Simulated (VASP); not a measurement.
# Ga4SnS3 (P-3m1) in VASP: further runs

Ga4SnS3 is run at these levels: PBE; tasks: single point.

Everything below comes from runs of VASP 6.6.1. Logs are shortened: lines on timing, memory, paths and dates and some standing lists are left out, and cuts for length are marked.

### Step 1. The cell of the first run

It takes space group P-3m1 (No. 164, trigonal). Conventional cell: a = 3.582 Å, b = 3.582 Å, c = 36.958 Å, α = 90.00°, β = 90.00°, γ = 120.00°. Ga (site symmetry 3m) has 3 S at 2.34 Å and 1 Ga at 2.47 Å within 3.1 Å. Ga (site symmetry 3m) has 3 S at 2.35 Å and 1 Ga at 2.47 Å within 3.1 Å. Ga (site symmetry 3m) has 3 S at 2.34 Å and 1 Ga at 2.47 Å within 3.1 Å. Ga (site symmetry 3m) has 3 Sn at 3.14 Å and 6 Ga at 3.58 Å and 3 S at 4.19 Å within 4.2 Å. Within 4.1 Å of Sn (site symmetry 3m) lie 3 Ga at 3.14 Å and 9 Sn at 3.30 to 3.58 Å. Within 3.1 Å of S (site symmetry 3m) lie 3 Ga at 2.34 Å. Within 3.1 Å of S (site symmetry 3m) lie 3 Ga at 2.35 Å. Within 3.1 Å of S (site symmetry 3m) lie 3 Ga at 2.34 Å.

### Step 2. Single point, PBE

The input, INCAR:

```
SYSTEM = Ga4SnS3
PREC     = Accurate       ! precision mode
ENCUT    = 520            ! plane-wave cutoff, eV
EDIFF    = 1E-6           ! SCF threshold, eV
ISMEAR   = 0              ! smearing method
SIGMA    = 0.1            ! smearing width, eV
LREAL    = Auto         
LASPH    = .TRUE.         ! aspherical terms in the spheres
NELM     = 60             ! most SCF steps
ALGO     = Normal         ! electronic algorithm
ISIF     = 2              ! what is computed and relaxed
LWAVE    = .FALSE.        ! write WAVECAR
LCHARG   = .TRUE.         ! write CHGCAR
GGA      = PE             ! functional
LELF     = .TRUE.         ! ELF
LVHAR    = .TRUE.       
NBANDS   = 98             ! bands
```

The input, KPOINTS:

```
regular mesh
0
G
  12 12 1
  0 0 0
```

The input, POSCAR:

```
Ga4SnS3
1.0
    3.5817716919      0.0000000000      0.0000000000
   -1.7908858459      3.1019052757      0.0000000000
    0.0000000000      0.0000000000     36.9583222157
Ga Sn S
8 2 6
Direct
    0.0000000000      0.0000000000      0.9666398425
    0.0000000000      0.0000000000      0.0333601575
    0.6666666667      0.3333333333      0.2725472300
    0.6666666667      0.3333333333      0.2057268160
    0.6666666667      0.3333333333      0.4012795930
    0.3333333333      0.6666666667      0.7274527700
    0.3333333333      0.6666666667      0.7942731840
    0.3333333333      0.6666666667      0.5987204070
    0.3333333333      0.6666666667      0.4651360865
    0.6666666667      0.3333333333      0.5348639135
    0.6666666667      0.3333333333      0.9367239364
    0.3333333333      0.6666666667      0.0632760636
    0.0000000000      0.0000000000      0.3025987113
    0.0000000000      0.0000000000      0.1758220337
    0.0000000000      0.0000000000      0.6974012887
    0.0000000000      0.0000000000      0.8241779663
```

Potentials or basis: VASP PAW PBE potentials, release 64 (Ga_d, Sn_d, S).

Launch:

```
> cat potpaw_PBE.64/Ga_d/POTCAR potpaw_PBE.64/Sn_d/POTCAR potpaw_PBE.64/S/POTCAR > POTCAR
> mpirun -np 1 vasp_std > vasp.out
```

OUTCAR:

```text
SYSTEM = Ga4SnS3
   PREC = Accurate
   ENCUT = 520
   EDIFF = 1E-6
   ISMEAR = 0
   LREAL = Auto
   LASPH = .TRUE.
   NELM = 60
   ISIF = 2
   GGA = PE

 ion  position               nearest neighbor table
   1  0.000  0.000  0.967-  11 2.34  11 2.34  11 2.34   2 2.47
   2  0.000  0.000  0.033-  12 2.34  12 2.34  12 2.34   1 2.47
   3  0.667  0.333  0.273-  13 2.35  13 2.35  13 2.35   4 2.47
   4  0.667  0.333  0.206-  14 2.34  14 2.34  14 2.34   3 2.47
   5  0.667  0.333  0.401-   9 3.14   9 3.14   9 3.14
   6  0.333  0.667  0.727-  15 2.35  15 2.35  15 2.35   7 2.47
   7  0.333  0.667  0.794-  16 2.34  16 2.34  16 2.34   6 2.47
   8  0.333  0.667  0.599-  10 3.14  10 3.14  10 3.14
   9  0.333  0.667  0.465-   5 3.14   5 3.14   5 3.14  10 3.30  10 3.30  10 3.30
  10  0.667  0.333  0.535-   8 3.14   8 3.14   8 3.14   9 3.30   9 3.30   9 3.30
  11  0.667  0.333  0.937-   1 2.34   1 2.34   1 2.34
  12  0.333  0.667  0.063-   2 2.34   2 2.34   2 2.34
  13  0.000  0.000  0.303-   3 2.35   3 2.35   3 2.35
  14  0.000  0.000  0.176-   4 2.34   4 2.34   4 2.34
  15  0.000  0.000  0.697-   6 2.35   6 2.35   6 2.35
  16  0.000  0.000  0.824-   7 2.34   7 2.34   7 2.34

  LATTYP: Found a hexagonal cell.
 ALAT       =     3.5817716919
 C/A-ratio  =    10.3184472364

  Lattice vectors:

 A1 = (   3.5817716919,   0.0000000000,   0.0000000000)
 A2 = (  -1.7908858459,   3.1019052757,   0.0000000000)
 A3 = (   0.0000000000,   0.0000000000,  36.9583222157)

Analysis of symmetry for initial positions (statically):
=====================================================================
 Subroutine PRICEL returns:
 Original cell was already a primitive cell.

 Routine SETGRP: Setting up the symmetry group for a
 hexagonal supercell.

 Subroutine GETGRP returns: Found 12 space group operations
 (whereof 12 operations were pure point group operations)
 out of a pool of 24 trial point group operations.

The static configuration has the point symmetry D_3d.

Analysis of symmetry for dynamics (positions and initial velocities):
=====================================================================
 Subroutine PRICEL returns:
 Original cell was already a primitive cell.

 Routine SETGRP: Setting up the symmetry group for a
 hexagonal supercell.

 Subroutine GETGRP returns: Found 12 space group operations
 (whereof 12 operations were pure point group operations)
 out of a pool of 24 trial point group operations.

The dynamic configuration has the point symmetry D_3d.

 Subroutine INISYM returns: Found 12 space group operations
 (whereof 12 operations are pure point group operations),
 and found     1 'primitive' translations

----------------------------------------------------------------------------------------

                                     Primitive cell

  volume of cell :     410.6187

  direct lattice vectors                    reciprocal lattice vectors
     3.581771692  0.000000000  0.000000000     0.279191441  0.161191254  0.000000000
    -1.790885846  3.101905276  0.000000000     0.000000000  0.322382507  0.000000000
     0.000000000  0.000000000 36.958322216     0.000000000  0.000000000  0.027057505

  length of vectors
     3.581771692  3.581771692 36.958322216     0.322382507  0.322382507  0.027057505

  position of ions in fractional coordinates (direct lattice)
     0.000000000  0.000000000  0.966639843
     0.000000000  0.000000000  0.033360157
     0.666666667  0.333333333  0.272547230
     0.666666667  0.333333333  0.205726816
     0.666666667  0.333333333  0.401279593
     0.333333333  0.666666667  0.727452770
[... 8 lines left out ...]
     0.000000000  0.000000000  0.697401289
     0.000000000  0.000000000  0.824177966

  ion indices of the primitive-cell ions
   primitive index   ion index
                 1           1
                 2           2
                 3           3
                 4           4
                 5           5
                 6           6
[... 8 lines left out ...]
                15          15
                16          16

----------------------------------------------------------------------------------------

 KPOINTS: regular mesh

Automatic generation of k-mesh.
 Grid dimensions read from file:
 generate k-points for:   12   12    1

 Generating k-lattice:

  Cartesian coordinates                     Fractional coordinates (reciprocal lattice)
     0.023265953  0.013432604  0.000000000     0.083333333 -0.000000000  0.000000000
     0.000000000  0.026865209  0.000000000     0.000000000  0.083333333  0.000000000
     0.000000000  0.000000000  0.027057505     0.000000000  0.000000000  1.000000000

  Length of vectors
     0.026865209  0.026865209  0.027057505

  Shift w.r.t. Gamma in fractional coordinates (k-lattice)
     0.000000000  0.000000000  0.000000000

 Subroutine IBZKPT returns following result:
 ===========================================

 Found     19 irreducible k-points:

 Following reciprocal coordinates:
            Coordinates               Weight
  0.000000  0.000000  0.000000      1.000000
  0.083333 -0.000000  0.000000      6.000000
  0.166667  0.000000  0.000000      6.000000
  0.250000  0.000000  0.000000      6.000000
  0.333333  0.000000  0.000000      6.000000
  0.416667  0.000000  0.000000      6.000000
[... 11 lines left out ...]
  0.333333  0.250000  0.000000     12.000000
  0.333333  0.333333  0.000000      2.000000
   k-points           NKPTS =     19   k-points in BZ     NKDIM =     19   number of bands    NBANDS=     98
   number of dos      NEDOS =    301   number of ions     NIONS =     16
   total plane-waves  NPLWV = 219520
   dimension x,y,z NGX =    28 NGY =   28 NGZ =  280
   dimension x,y,z NGXF=    56 NGYF=   56 NGZF=  560
   ions per type =               8   2   6
   NGX,Y,Z   is equivalent  to a cutoff of  13.00, 13.00, 12.59 a.u.
   NGXF,Y,Z  is equivalent  to a cutoff of  25.99, 25.99, 25.19 a.u.
 SYSTEM =  Ga4SnS3
   PREC   = accura    normal or accurate (medium, high low for compatibility)
   ISTART =      0    job   : 0-new  1-cont  2-samecut
   ICHARG =      2    charge: 1-file 2-atom 10-const
   ISPIN  =      1    spin polarized calculation?
   LNONCOLLINEAR =      F non collinear calculations
   LSORBIT =      F    spin-orbit coupling
   LASPH  =      T    aspherical Exc in radial PAW
   ENCUT  =  520.0 eV  38.22 Ry    6.18 a.u.   6.66  6.66 68.72*2*pi/ulx,y,z
   NELM   =     60;   NELMIN=  2; NELMDL= -5     # of ELM steps
   EDIFF  = 0.1E-05   stopping-criterion for ELM
   LREAL  =      T    real-space projection
   EDIFFG = 0.1E-04   stopping-criterion for IOM
   NSW    =      0    number of steps for IOM
   IBRION =     -1    ionic relax: 0-MD 1-quasi-New 2-CG
   NFREE  =      0    steps in history (QN), initial steepest desc. (CG)
   ISIF   =      2    stress and relaxation
   ISYM   =      2    0-nonsym 1-usesym 2-fastsym
   POTIM  = 0.5000    time-step for ionic-motion
   TEBEG  =    0.0;   TEEND  =   0.0 temperature during run
   PSTRESS=    0.0 pullay stress
   NELECT =     168.0000    total number of electrons
   NUPDOWN=      -1.0000    fix difference up-down
   EMIN   =  10.00;   EMAX   =-10.00  energy-range for DOS
   EFERMI =   0.00;   METHOD = LEGACY
   ISMEAR =     0;   SIGMA  =   0.10  broadening in eV -4-tet -1-fermi 0-gaus
   EFERMI_NEDOS =   21; number of points for ismear=-14 and -15
   IALGO  =     38    algorithm
   IMIX   =      4    mixing-type and parameters
     AMIX     =   0.40;   BMIX     =  1.00
     AMIX_MAG =   1.60;   BMIX_MAG =  1.00
  volume/ion in A,a.u.               =      25.66       173.19
  Fermi-wavevector in a.u.,A,eV,Ry     =   1.215342  2.296663 20.096556  1.477055
  Thomas-Fermi vector in A             =   2.350732
   LORBIT       =      0    0 simple, 1 ext, 2 COOP (PROOUT), +10 PAW based schemes
   GGA     = PE    functional components
   LHFCALC =     F    Hartree Fock is set to
   AEXX    =    0.0000 exact exchange contribution
   IVDW    =     0    specifies the selected vdW correction
   LEPSILON=     F    determine dielectric tensor
   LRPA    =     F    only Hartree local field effects (RPA)
 non-spin polarized calculation
 Gauss-broadening in eV      SIGMA  =   0.10
  energy-cutoff  :      520.00
  volume of cell :      410.62
 maximum number of plane-waves:     11141
 NGX is ok and might be reduce to    28

 number of electron     168.0000021 magnetization

 Free energy of the ion-electron system (eV)
  ---------------------------------------------------
  ext. energy  EPLUGINS =         0.00000000
  ---------------------------------------------------
  free energy    TOTEN  =       -62.24451592 eV

  energy without entropy =      -62.23051913  energy(sigma->0) =      -62.23751753

 E-fermi :   4.3648     XC(G=0):  -8.9268

 val. band max:        4.3139383149   @ k =   0.4167   0.1667   0.0000
 cond. band min:       4.4017927755   @ k =   0.3333   0.0833   0.0000
 fundamental gap:      0.0878544606
 Fermi energy:         4.3647854061

 k-point     1 :       0.0000    0.0000    0.0000
  band No.  band energies     occupation
      1     -17.1931      2.00000
      2     -17.1931      2.00000
      3     -17.1909      2.00000
      4     -17.1909      2.00000
      5     -17.1700      2.00000
      6     -17.1493      2.00000
[... 88 lines left out ...]
     95       7.7852      0.00000
     96       8.3185      0.00000

 k-point     2 :       0.0833   -0.0000    0.0000
  band No.  band energies     occupation
      1     -17.1970      2.00000
      2     -17.1919      2.00000
      3     -17.1895      2.00000
      4     -17.1856      2.00000
      5     -17.1635      2.00000
      6     -17.1479      2.00000
[... 1672 lines left out ...]
     95       6.3025      0.00000
     96       6.4541      0.00000

 k-point    19 :       0.3333    0.3333    0.0000
  band No.  band energies     occupation
      1     -17.2055      2.00000
      2     -17.1780      2.00000
      3     -17.1780      2.00000
      4     -17.1514      2.00000
      5     -17.1469      2.00000
      6     -17.1469      2.00000
[... 88 lines left out ...]
     95       6.0798      0.00000
     96       6.1104      0.00000
 [bands above 96 left out]

------------------------ aborting loop because EDIFF is reached ----------------------------------------

  FORCE on cell =-STRESS in cart. coord.  units (eV):
  Direction    XX          YY          ZZ          XY          YZ          ZX
  --------------------------------------------------------------------------------------
  -------------------------------------------------------------------------------------
  Total       -0.1658399     -0.1658399      0.0105465     -0.0000000      0.0000000      0.0000000
  in kB       -0.6470845     -0.6470845      0.0411509     -0.0000000      0.0000000      0.0000000
  external PRESSURE =      -0.4176727 kB  Pullay stress =       0.0000000 kB

 VOLUME and BASIS-vectors are now :
 -----------------------------------------------------------------------------
  energy-cutoff  :      520.00
  volume of cell :      410.62
      direct lattice vectors                 reciprocal lattice vectors
     3.581771692  0.000000000  0.000000000     0.279191441  0.161191254  0.000000000
    -1.790885846  3.101905276  0.000000000     0.000000000  0.322382507  0.000000000
     0.000000000  0.000000000 36.958322216     0.000000000  0.000000000  0.027057505

 POSITION                                       TOTAL-FORCE (eV/Angst)
 -----------------------------------------------------------------------------------
      0.00000      0.00000     35.72539        -0.000000      0.000000      0.004005
      0.00000      0.00000      1.23294         0.000000     -0.000000     -0.004005
      1.79089      1.03397     10.07289        -0.000000     -0.000000     -0.003058
      1.79089      1.03397      7.60332         0.000000      0.000000      0.007790
      1.79089      1.03397     14.83062        -0.000000      0.000000     -0.004985
     -0.00000      2.06794     26.88543         0.000000     -0.000000      0.003058
[... 8 lines left out ...]
      0.00000      0.00000     25.77478         0.000000     -0.000000     -0.001987
      0.00000      0.00000     30.46023         0.000000     -0.000000      0.002413
 -----------------------------------------------------------------------------------
    total drift:                                0.000000      0.000000      0.000000

  FREE ENERGIE OF THE ION-ELECTRON SYSTEM (eV)
  ---------------------------------------------------
  free  energy   TOTEN  =       -62.2445159203 eV

  energy  without entropy=      -62.2305191319  energy(sigma->0) =      -62.23751753
```

Run time: 54 min. Hardware: 1 thread of Intel Xeon 8259CL, shared host; peak memory 0.78 GiB.

Results:

- Free energy: -62.2445 eV
- Pressure: 0.0 GPa
- Largest force: 0.011 eV/Å
- Band gap on the k mesh: zero (bands 84 and 85 overlap by 2.86 eV)

Forces in eV/Å, atoms in the order of the input:
```
Ga   0.000  0.000  0.004
Ga   0.000  0.000 -0.004
Ga   0.000  0.000 -0.003
Ga   0.000  0.000  0.008
Ga   0.000  0.000 -0.005
Ga   0.000  0.000  0.003
Ga   0.000  0.000 -0.008
Ga   0.000  0.000  0.005
Sn   0.000  0.000  0.011
Sn   0.000  0.000 -0.011
S    0.000  0.000 -0.007
S    0.000  0.000  0.007
S    0.000  0.000  0.002
S    0.000  0.000 -0.002
S    0.000  0.000 -0.002
S    0.000  0.000  0.002
```

Caveat: spin-orbit coupling is left out, which moves the levels of the heavy elements; this functional lacks dispersion, which binds layers or chains, so the pressure and a relaxed spacing across them are unreliable.

### Step 3. Single point, PBE

The input, INCAR:

```
PREC = Accurate
ENCUT = 500
EDIFF = 1E-6
ISMEAR = 0
SIGMA = 0.15
LREAL = F
LASPH = T
NELM = 120
ALGO = Normal
ISIF = 2
LWAVE = F
LCHARG = F
GGA = PE
NBANDS = 52
GGA_COMPAT = F
```

The input, KPOINTS:

```
regular mesh
0
Gamma
  4 4 1
```

The input, POSCAR:

```
Ga4SnS3
1.0
    3.8721743540      0.0000000000      0.0000000000
   -1.9360871770      3.3534013585      0.0000000000
    0.0000000000      0.0000000000     13.8794614579
Ga Sn S
4 1 3
Direct
    0.6666666667      0.3333333333      0.6064965864
    0.3333333333      0.6666666667      0.3935034136
    0.6666666667      0.3333333333      0.2358885753
    0.3333333333      0.6666666667      0.7641114247
    0.0000000000      0.0000000000      0.0000000000
    0.0000000000      0.0000000000      0.5000000000
    0.3333333333      0.6666666667      0.1286989418
    0.6666666667      0.3333333333      0.8713010582
```

Potentials or basis: VASP PAW PBE potentials, release 64 (Ga_d, Sn_d, S).

Launch:

```
> cat potpaw_PBE.64/Ga_d/POTCAR potpaw_PBE.64/Sn_d/POTCAR potpaw_PBE.64/S/POTCAR > POTCAR
> mpirun -np 1 vasp_std > vasp.out
```

OUTCAR:

```text
PREC = Accurate
   ENCUT = 500
   EDIFF = 1E-6
   ISMEAR = 0
   LREAL = F
   LASPH = T
   NELM = 120
   ISIF = 2
   GGA = PE

 ion  position               nearest neighbor table
   1  0.667  0.333  0.606-   6 2.68   6 2.68   6 2.68
   2  0.333  0.667  0.394-   6 2.68   6 2.68   6 2.68
   3  0.667  0.333  0.236-   7 2.69   7 2.69   7 2.69
   4  0.333  0.667  0.764-   8 2.69   8 2.69   8 2.69
   5  0.000  0.000  0.000-   7 2.86   8 2.86   8 2.86   7 2.86   8 2.86   7 2.86
   6  0.000  0.000  0.500-   1 2.68   2 2.68   1 2.68   2 2.68   1 2.68   2 2.68
   7  0.333  0.667  0.129-   3 2.69   3 2.69   3 2.69   5 2.86   5 2.86   5 2.86
   8  0.667  0.333  0.871-   4 2.69   4 2.69   4 2.69   5 2.86   5 2.86   5 2.86
[... 410 lines left out ...]
  in kB        2.7633715      2.7633715      1.8228196      0.0000000      0.0000000      0.0000000
  external PRESSURE =       2.4498542 kB  Pullay stress =       0.0000000 kB

 VOLUME and BASIS-vectors are now :
 -----------------------------------------------------------------------------
  energy-cutoff  :      500.00
  volume of cell :      180.22
      direct lattice vectors                 reciprocal lattice vectors
     3.872174354  0.000000000  0.000000000     0.258252834  0.149102343  0.000000000
    -1.936087177  3.353401359  0.000000000     0.000000000  0.298204686  0.000000000
     0.000000000  0.000000000 13.879461458     0.000000000  0.000000000  0.072048905

 POSITION                                       TOTAL-FORCE (eV/Angst)
 -----------------------------------------------------------------------------------
      1.93609      1.11780      8.41785         0.000000      0.000000     -0.001839
     -0.00000      2.23560      5.46162         0.000000     -0.000000      0.001839
      1.93609      1.11780      3.27401        -0.000000      0.000000      0.009956
     -0.00000      2.23560     10.60546        -0.000000      0.000000     -0.009956
      0.00000      0.00000      0.00000        -0.000000      0.000000      0.000000
      0.00000      0.00000      6.93973        -0.000000      0.000000      0.000000
     -0.00000      2.23560      1.78627        -0.000000      0.000000      0.069469
      1.93609      1.11780     12.09319         0.000000     -0.000000     -0.069469
 -----------------------------------------------------------------------------------
    total drift:                                0.000000     -0.000000      0.000000

  FREE ENERGIE OF THE ION-ELECTRON SYSTEM (eV)
  ---------------------------------------------------
  free  energy   TOTEN  =       -30.1009483973 eV

  energy  without entropy=      -30.0962230198  energy(sigma->0) =      -30.09858571
```

stdout:

```text
POSCAR found type information on POSCAR GaSnS
 POSCAR found :  3 types and       8 ions
 scaLAPACK will be used
 LDA part: xc-table for (Slater+PW92), standard interpolation
 POSCAR, INCAR and KPOINTS ok, starting setup
 FFT: planning ... GRIDC
 FFT: planning ... GRID_SOFT
 FFT: planning ... GRID
 WAVECAR not read
 entering main loop
```

Wall time 60 s (1 thread of Intel Xeon 8481C, shared host); peak memory 0.28 GiB.

What came out:

```yaml
Free_energy: -30.1009 eV
Pressure: 0.2 GPa
Largest_force: 0.069 eV/Å
Band_gap_on_the_k_mesh: 0.35 eV (least direct gap 1.19 eV)
```

Forces in eV/Å, atoms in the order of the input:
```
Ga   0.000  0.000 -0.002
Ga   0.000  0.000  0.002
Ga   0.000  0.000  0.010
Ga   0.000  0.000 -0.010
Sn   0.000  0.000  0.000
S    0.000  0.000  0.000
S    0.000  0.000  0.069
S    0.000  0.000 -0.069
```

Caveat: the k points lie up to 0.47 Å⁻¹ apart; spin-orbit coupling is left out, which moves the levels of the heavy elements.

(Part 1 of 2 ends here.)

The gap in the log of VASP goes by the Fermi energy; the results here count the filled bands.